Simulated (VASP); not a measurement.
**Ge2Pd2C: single point with PBEsol+U**

Ge2Pd2C:

```
CELL_PARAMETERS angstrom
1.57302 2.72455 0.00000
-1.57302 2.72455 0.00000
0.00000 0.00000 7.90779
ATOMIC_POSITIONS crystal
Ge 0.33330 0.33340 0.83430
Ge 0.66670 0.66660 0.16570
Pd 0.33330 0.33340 0.35475
Pd 0.66670 0.66660 0.64525
C 0.00000 0.00000 0.50000
```

* Program: VASP 6.6.1
* Task: single point
* Functional: PBEsol
* Potentials or basis: VASP PAW PBE potentials, release 64 (Ge_d, Pd_sv_GW, C)
* Cutoff: 700 eV
* k mesh: 7 × 7 × 3
* Occupations: fermi-dirac, width 0.1 eV
* Spin: no spin polarisation
* Hubbard terms: Pd d U = 1.34 eV

```json
{"Pressure": "27.9 GPa", "Largest force": "3.723 eV/Å", "Band gap on the k mesh": "zero (bands 34 and 35 overlap by 2.93 eV)"}
```

Forces on the atoms (eV/Å):
```
Ge   0.002 -0.001  3.723
Ge  -0.002  0.001 -3.723
Pd   0.002 -0.001  2.287
Pd  -0.002  0.001 -2.287
C    0.000  0.000  0.000
```

Stress tensor (GPa, compression positive):
```
27.55  0.01  0.01
 0.01 27.56 -0.01
 0.01 -0.01 28.62
```

Levels at points of the mesh, in eV from the Fermi level:
```csv
k point,band 30,band 31,band 32,band 33,band 34,band 35,band 36,band 37,band 38,band 39
"(0.00, 0.00, 0.00)",-3.56,-3.56,-2.83,-0.22,2.09,2.10,3.11,6.17,6.37,6.37
```

Eigenvalues of the final occupation matrices:
```
    site  spin  trace               eigenvalues
site 3 d     1   3.76  0.67 0.67 0.80 0.81 0.81
site 3 d     2   3.76  0.67 0.67 0.80 0.81 0.81
site 4 d     1   3.76  0.67 0.67 0.80 0.81 0.81
site 4 d     2   3.76  0.67 0.67 0.80 0.81 0.81
```

It took 3.6 min on 1 thread of Intel(R) Xeon(R) Platinum 8375C CPU @ 2.90GHz (Ice Lake), with other jobs on the host, peak memory 0.36 GiB.

Caveat: the cell stands under pressure; the PAW data sets were made with another functional, which shifts forces and pressure a little; U without spin polarisation on a metal has little footing; the U is typed as a test and isn't derived for this compound.
